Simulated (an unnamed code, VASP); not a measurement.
# Two plane-wave programs on BaPtPbSe3

```
Ba Pt Pb Se
1.0
    -2.58726    2.58726    6.41346
     2.58726   -2.58726    6.41346
     2.58726    2.58726   -6.41346
Ba Pt Pb Se
1 1 1 3
Direct
  0.00000 0.00000 0.00000
  0.25000 0.75000 0.50000
  0.50000 0.50000 0.00000
  0.26914 0.26914 0.00000
  0.73086 0.73086 0.00000
  0.75000 0.25000 0.50000
```

Alike in both runs: functional PBE; k mesh 3 × 3 × 3; occupations gaussian, width 0.15 eV; no spin polarisation.

The unnamed code relaxed the structure, and its values are those at the end. VASP's run is a single point on that final structure, the one shown.

|  | VASP | unnamed code |
| --- | --- | --- |
| version | VASP 6.6.1 | unnamed code |
| potentials or method | VASP PAW PBE potentials, release 64 (Ba_sv, Pt, Pb_d, Se) | scalar-relativistic, plane waves, PAW |
| plane-wave cutoff (eV) | 500 | 420 |
| valence electrons in the cell | 52 | 90 |

|  | VASP | unnamed code | unnamed code less VASP |
| --- | --- | --- | --- |
| gap on the k mesh at the Fermi level (eV) | none | none | - |
| pressure (GPa) | 0.4 | 0.2 | -0.11 |
| rms of the force components (eV/Å) | 0.003 | 0.011 | +0.0081 |

A gap of «none» marks a metal or a gap that the smearing closes. VASP's potentials hold 52 valence electrons a cell and the unnamed code's 90, so a difference there can come from the potentials and not from the codes.

The k mesh is coarse, so the values compare programs but aren't converged. Neither program's run includes spin-orbit coupling.

How long it took:

- unnamed code: 111 s of wall time on 1 thread of an AMD EPYC 7R43 (Zen 3), started by `dft run input.yaml --threads 1 --pin off --max-ram 2560MiB --backend cpu --events-out ev --progress --plain --runs-dir out`.

Each run was timed once on a host shared with other jobs, which can slow it. The unnamed code's time covers its whole relaxation, of 9 steps. The unnamed code was a development build. These times show the scale of the cost.
